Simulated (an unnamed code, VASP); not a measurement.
**Two plane-wave programs on ZnS**

```xyz
4
Lattice="1.8869 3.2682 0.0000 -1.8869 3.2682 0.0000 0.0000 0.0000 6.1917" Properties=species:S:1:pos:R:3 pbc="T T T"
Zn    0.0000    2.1788    0.0333
Zn    0.0000    4.3576    3.1292
S     0.0000    2.1788    2.3505
S     0.0000    4.3576    5.4463
```

Alike in both runs: functional r2SCAN; k mesh 8 × 8 × 4; no spin polarisation.

The unnamed code relaxed the structure, and its values are those at the end. VASP's run is a single point on that final structure, the one shown.

```csv
,VASP,unnamed code
version,VASP 6.6.1,unnamed code
potentials or method,"VASP PAW PBE potentials, release 64 (Zn, S), cutoff 550 eV",PAW plane waves
occupations,"fermi-dirac, width 0.1 eV",fermi-dirac
valence electrons in the cell,36,36
```

```tsv
	VASP	unnamed code	unnamed code less VASP
pressure (GPa)	2.2	2.1	-0.05
rms of the force components (eV/Å)	0.004	0.003	-0.0015
```

VASP's potentials were made for PBE, not for r2SCAN. The unnamed code's warnings: stress scf threshold loose, structure snapped to symmetry.
